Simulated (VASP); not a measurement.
# Cu (P2/m) in VASP: notebook

Cu is run at these levels: r2SCAN; tasks: single point.

Everything below comes from runs of VASP 6.6.1. Logs are shortened: lines on timing, memory, paths and dates and some standing lists are left out, and cuts for length are marked.

## Step 1: The cell of the first run

The structure is monoclinic, space group P2/m (No. 10). The conventional cell has a = 11.570 Å, b = 2.238 Å, c = 22.224 Å, α = 90.00°, β = 101.93°, γ = 90.00°. Cu (site symmetry 2/m) has 2 Cu at 2.24 Å within 3.0 Å.

## Step 2: Single point, r2SCAN

Input file POSCAR:

```
Cu
1.0
   11.5702540000      0.0000000000      0.0000000000
    0.0000000000      2.2382120000      0.0000000000
   -4.5956240000      0.0000000000     21.7433880000
Cu
1
Direct
    0.5000000000      0.5000000000      0.5000000000
```

Input file INCAR.step1:

```
ALGO = Normal ; EDIFF = 1E-5
ENCUT = 660 ; GGA = PE
GGA_COMPAT = False ; ISMEAR = -1
LASPH = True ; LCHARG = False
LREAL = False ; LWAVE = True
NBANDS = 12 ; NELM = 120
PREC = Accurate ; SIGMA = 0.1
```

Input file INCAR.step2:

```
ALGO = Normal ; EDIFF = 1E-6
ENCUT = 660 ; GGA_COMPAT = False
ISIF = 2 ; ISMEAR = -1
ISTART = 1 ; LASPH = True
LCHARG = False ; LMIXTAU = True
LREAL = False ; LWAVE = False
METAGGA = R2SCAN ; NBANDS = 12
NELM = 120 ; PREC = Accurate
SIGMA = 0.1
```

Input file KPOINTS:

```
k-points
0
Gamma
  3 13 2
```

Potentials or basis: VASP PAW PBE potentials, release 64 (Cu).

Launch:

```bash
$ cat potpaw_PBE.64/Cu/POTCAR > POTCAR
$ cp INCAR.step1 INCAR
$ mpirun -np 1 vasp_std > vasp.out
$ cp INCAR.step2 INCAR
$ mpirun -np 1 vasp_std > vasp.out
```

OUTCAR:

```text
EDIFF = 1E-6
   ENCUT = 660
   ISIF = 2
   ISMEAR = -1
   ISTART = 1
   LASPH = True
   LREAL = False
   METAGGA = R2SCAN
   NELM = 120
   PREC = Accurate

 ion  position               nearest neighbor table
   1  0.500  0.500  0.500-

  LATTYP: Found a simple monoclinic cell.
 ALAT       =    11.5702540000
 B/A-ratio  =     0.1934453643
 C/A-ratio  =     1.9207652137
 COS(beta)  =    -0.2067889433

  Lattice vectors:

 A1 = (  11.5702540000,   0.0000000000,   0.0000000000)
 A2 = (   0.0000000000,   2.2382120000,   0.0000000000)
 A3 = (  -4.5956240000,   0.0000000000,  21.7433880000)

Analysis of symmetry for initial positions (statically):
=====================================================================
 Subroutine PRICEL returns:
 Original cell was already a primitive cell.

 Routine SETGRP: Setting up the symmetry group for a
 simple monoclinic supercell.

 Subroutine GETGRP returns: Found  4 space group operations
 (whereof  4 operations were pure point group operations)
 out of a pool of  4 trial point group operations.

The static configuration has the point symmetry C_2h.

Analysis of symmetry for dynamics (positions and initial velocities):
=====================================================================
 Subroutine PRICEL returns:
 Original cell was already a primitive cell.

 Routine SETGRP: Setting up the symmetry group for a
 simple monoclinic supercell.

 Subroutine GETGRP returns: Found  4 space group operations
 (whereof  4 operations were pure point group operations)
 out of a pool of  4 trial point group operations.

The dynamic configuration has the point symmetry C_2h.

 Subroutine INISYM returns: Found  4 space group operations
 (whereof  4 operations are pure point group operations),
 and found     1 'primitive' translations

----------------------------------------------------------------------------------------

                                     Primitive cell

  volume of cell :     563.0816

  direct lattice vectors                    reciprocal lattice vectors
    11.570254000  0.000000000  0.000000000     0.086428526  0.000000000  0.018267301
     0.000000000  2.238212000  0.000000000     0.000000000  0.446785202  0.000000000
    -4.595624000  0.000000000 21.743388000     0.000000000  0.000000000  0.045990993

  length of vectors
    11.570254000  2.238212000 22.223741397     0.088337899  0.446785202  0.045990993

  position of ions in fractional coordinates (direct lattice)
     0.500000000  0.500000000  0.500000000

  ion indices of the primitive-cell ions
   primitive index   ion index
                 1           1

----------------------------------------------------------------------------------------

 KPOINTS: k-points

Automatic generation of k-mesh.
 Grid dimensions read from file:
 generate k-points for:    3   13    2

 Generating k-lattice:

  Cartesian coordinates                     Fractional coordinates (reciprocal lattice)
     0.028809509  0.000000000  0.006089100     0.333333333  0.000000000  0.000000000
     0.000000000  0.034368092  0.000000000     0.000000000  0.076923077  0.000000000
     0.000000000  0.000000000  0.022995496     0.000000000  0.000000000  0.500000000

  Length of vectors
     0.029445966  0.034368092  0.022995496

  Shift w.r.t. Gamma in fractional coordinates (k-lattice)
     0.000000000  0.000000000  0.000000000

 Subroutine IBZKPT returns following result:
 ===========================================

 Found     28 irreducible k-points:

 Following reciprocal coordinates:
            Coordinates               Weight
  0.000000  0.000000  0.000000      1.000000
  0.333333  0.000000  0.000000      2.000000
  0.000000  0.076923  0.000000      2.000000
  0.333333  0.076923  0.000000      4.000000
  0.000000  0.153846  0.000000      2.000000
  0.333333  0.153846  0.000000      4.000000
[... 16 lines left out ...]
  0.000000  0.307692  0.500000      2.000000
  0.333333  0.307692  0.500000      4.000000
 [... further k-points ...]
   k-points           NKPTS =     28   k-points in BZ     NKDIM =     28   number of bands    NBANDS=     12
   number of dos      NEDOS =    301   number of ions     NIONS =      1
   total plane-waves  NPLWV = 376320
   dimension x,y,z NGX =    98 NGY =   20 NGZ =  192
   dimension x,y,z NGXF=   196 NGYF=   40 NGZF=  384
   ions per type =               1
   NGX,Y,Z   is equivalent  to a cutoff of  14.08, 14.86, 14.36 a.u.
   NGXF,Y,Z  is equivalent  to a cutoff of  28.16, 29.71, 28.73 a.u.
 SYSTEM =  unknown system
   PREC   = accura    normal or accurate (medium, high low for compatibility)
   ISTART =      1    job   : 0-new  1-cont  2-samecut
   ICHARG =      0    charge: 1-file 2-atom 10-const
   ISPIN  =      1    spin polarized calculation?
   LNONCOLLINEAR =      F non collinear calculations
   LSORBIT =      F    spin-orbit coupling
   LASPH  =      T    aspherical Exc in radial PAW
   ENCUT  =  660.0 eV  48.51 Ry    6.96 a.u.  24.24  4.69 46.55*2*pi/ulx,y,z
   NELM   =    120;   NELMIN=  2; NELMDL=  0     # of ELM steps
   EDIFF  = 0.1E-05   stopping-criterion for ELM
   LREAL  =      F    real-space projection
   EDIFFG = 0.1E-04   stopping-criterion for IOM
   NSW    =      0    number of steps for IOM
   IBRION =     -1    ionic relax: 0-MD 1-quasi-New 2-CG
   NFREE  =      0    steps in history (QN), initial steepest desc. (CG)
   ISIF   =      2    stress and relaxation
   ISYM   =      2    0-nonsym 1-usesym 2-fastsym
   POTIM  = 0.5000    time-step for ionic-motion
   TEBEG  =    0.0;   TEEND  =   0.0 temperature during run
   PSTRESS=    0.0 pullay stress
   NELECT =      11.0000    total number of electrons
   NUPDOWN=      -1.0000    fix difference up-down
   EMIN   =  10.00;   EMAX   =-10.00  energy-range for DOS
   EFERMI =   0.00;   METHOD = LEGACY
   ISMEAR =    -1;   SIGMA  =   0.10  broadening in eV -4-tet -1-fermi 0-gaus
   EFERMI_NEDOS =   21; number of points for ismear=-14 and -15
   IALGO  =     38    algorithm
   IMIX   =      4    mixing-type and parameters
     AMIX     =   0.40;   BMIX     =  1.00
     AMIX_MAG =   1.60;   BMIX_MAG =  1.00
  volume/ion in A,a.u.               =     563.08      3799.86
  Fermi-wavevector in a.u.,A,eV,Ry     =   0.440909  0.833197  2.644978  0.194400
  Thomas-Fermi vector in A             =   1.415886
   LORBIT       =      0    0 simple, 1 ext, 2 COOP (PROOUT), +10 PAW based schemes
   METAGGA = R2SCAN    functional components
   LHFCALC =     F    Hartree Fock is set to
   AEXX    =    0.0000 exact exchange contribution
   IVDW    =     0    specifies the selected vdW correction
   LEPSILON=     F    determine dielectric tensor
   LRPA    =     F    only Hartree local field effects (RPA)
 non-spin polarized calculation
  energy-cutoff  :      660.00
  volume of cell :      563.08
 maximum number of plane-waves:     21760
 NGX is ok and might be reduce to    98

 number of electron      10.9999994 magnetization

 Free energy of the ion-electron system (eV)
  ---------------------------------------------------
  ext. energy  EPLUGINS =         0.00000000
  ---------------------------------------------------
  free energy    TOTEN  =        -8.52951806 eV

  energy without entropy =       -8.49896935  energy(sigma->0) =       -8.51424370

 E-fermi :  -4.9699     XC(G=0):  -0.6438

 val. band max:       -5.1655488778   @ k =   0.3333   0.0000   0.0000
 cond. band min:      -4.3856608156   @ k =   0.0000   0.3077   0.0000
 fundamental gap:      0.7798880622
 Fermi energy:        -4.9699413555

 k-point     1 :       0.0000    0.0000    0.0000
  band No.  band energies     occupation
      1      -8.6867      2.00000
      2      -6.2723      2.00000
      3      -6.0951      1.99997
      4      -6.0947      1.99997
      5      -5.1656      1.75242
      6      -5.1656      1.75222
      7      -1.9974      0.00000
      8      -1.9913      0.00000
      9       0.2190      0.00000
     10       0.5613      0.00000
     11       0.6214      0.00000
     12       1.2033      0.00000

 k-point     2 :       0.3333    0.0000    0.0000
  band No.  band energies     occupation
      1      -8.6867      2.00000
      2      -6.2723      2.00000
      3      -6.0951      1.99997
      4      -6.0947      1.99997
      5      -5.1656      1.75242
      6      -5.1655      1.75222
      7      -1.9998      0.00000
      8      -1.9965      0.00000
      9       0.3796      0.00000
     10       0.6394      0.00000
     11       0.7927      0.00000
     12       0.8129      0.00000

 k-point     3 :       0.0000    0.0769    0.0000
  band No.  band energies     occupation
      1      -8.4657      2.00000
      2      -6.1797      1.99999
      3      -6.0700      1.99997
      4      -6.0697      1.99997
      5      -5.3343      1.94904
      6      -5.3343      1.94900
      7      -1.7247      0.00000
      8      -1.7180      0.00000
      9       0.3957      0.00000
     10       0.7381      0.00000
     11       0.8025      0.00000
     12       1.3807      0.00000
[... 286 lines left out ...]
 k-point    23 :       0.0000    0.3077    0.5000
  band No.  band energies     occupation
      1      -6.5799      2.00000
      2      -6.5798      2.00000
      3      -6.0067      1.99994
      4      -5.7997      1.99950
      5      -5.7993      1.99950
      6      -4.3857      0.00578
      7       1.4657      0.00000
      8       1.4790      0.00000
      9       3.1022      0.00000
     10       3.2082      0.00000
     11       3.7466      0.00000
     12       3.9369      0.00000

 k-point    24 :       0.3333    0.3077    0.5000
  band No.  band energies     occupation
      1      -6.5799      2.00000
      2      -6.5798      2.00000
      3      -6.0067      1.99994
      4      -5.7997      1.99950
      5      -5.7993      1.99950
      6      -4.3856      0.00578
      7       1.4607      0.00000
      8       1.4679      0.00000
      9       3.2605      0.00000
     10       3.3645      0.00000
     11       3.6447      0.00000
     12       3.7762      0.00000

 [... further k-points ...]

------------------------ aborting loop because EDIFF is reached ----------------------------------------

  FORCE on cell =-STRESS in cart. coord.  units (eV):
  Direction    XX          YY          ZZ          XY          YZ          ZX
  --------------------------------------------------------------------------------------
  -------------------------------------------------------------------------------------
  Total       -0.0020561      0.2901960     -0.0099699      0.0000000      0.0000000      0.0008127
  in kB       -0.0058503      0.8257161     -0.0283682      0.0000000      0.0000000      0.0023125
  external PRESSURE =       0.2638325 kB  Pullay stress =       0.0000000 kB

 VOLUME and BASIS-vectors are now :
 -----------------------------------------------------------------------------
  energy-cutoff  :      660.00
  volume of cell :      563.08
      direct lattice vectors                 reciprocal lattice vectors
    11.570254000  0.000000000  0.000000000     0.086428526  0.000000000  0.018267301
     0.000000000  2.238212000  0.000000000     0.000000000  0.446785202  0.000000000
    -4.595624000  0.000000000 21.743388000     0.000000000  0.000000000  0.045990993

 POSITION                                       TOTAL-FORCE (eV/Angst)
 -----------------------------------------------------------------------------------
      3.48732      1.11911     10.87169        -0.000000      0.000000      0.000000
 -----------------------------------------------------------------------------------
    total drift:                                0.000000      0.000000      0.000000

  FREE ENERGIE OF THE ION-ELECTRON SYSTEM (eV)
  ---------------------------------------------------
  free  energy   TOTEN  =        -8.5295180559 eV

  energy  without entropy=       -8.4989693516  energy(sigma->0) =       -8.51424370
```

Run time: 34 min. Hardware: 1 thread of Oxide Virtual Turin-like, shared host; peak memory 0.94 GiB.

Results:

* Free energy: -8.5295 eV
* Pressure: 0.0 GPa
* Band gap on the k mesh: zero (an odd number of electrons rules out a gap without spin polarisation)

Caveat: the PAW data sets were made with another functional, which shifts forces and pressure a little.

(Continued in part 2 of 2.)

The gap in the log of VASP goes by the Fermi energy; the results here count the filled bands.